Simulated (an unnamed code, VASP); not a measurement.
**Two plane-wave programs on Sc2F**

```
CELL_PARAMETERS angstrom
3.49908 0.00000 0.00000
0.00000 3.49908 0.00000
0.00000 0.00000 9.61654
ATOMIC_POSITIONS crystal
Sc 0.00000 0.50000 0.12526
Sc 0.00000 0.50000 0.62526
Sc 0.50000 0.00000 0.37474
Sc 0.50000 0.00000 0.87474
F 0.00000 0.00000 0.00000
F 0.50000 0.50000 0.50000
```

Alike in both runs: functional r2SCAN; k mesh 6 × 6 × 2; occupations gaussian, width 0.1 eV; no spin polarisation.

The unnamed code relaxed the structure, and its values are those at the end. VASP's run is a single point on that final structure, the one shown.

```csv
,VASP,unnamed code
version,VASP 6.6.1,unnamed code
potentials or method,"VASP PAW PBE potentials, release 64 (Sc_sv, F)","scalar-relativistic, plane waves, PAW"
plane-wave cutoff (eV),520,500
valence electrons in the cell,58,58
```

```tsv
	VASP	unnamed code	unnamed code less VASP
gap on the k mesh at the Fermi level (eV)	none	none	-
pressure (GPa)	0.6	0.0	-0.58
rms of the force components (eV/Å)	0.045	0.001	-0.0443
```

VASP's potentials were made for PBE, not for r2SCAN. A gap of «none» marks a metal or a gap that the smearing closes.

Time and hardware:

- unnamed code: 79 s of wall time on 1 thread of an Arm Neoverse V2, started by `dft run input.yaml --threads 1 --pin off --max-ram 2560MiB --backend cpu --events-out ev --progress --plain --runs-dir out`.

Each run was timed once on a shared host, so it is rough. The unnamed code's time covers its whole relaxation, of 6 steps. The unnamed code was a development build.
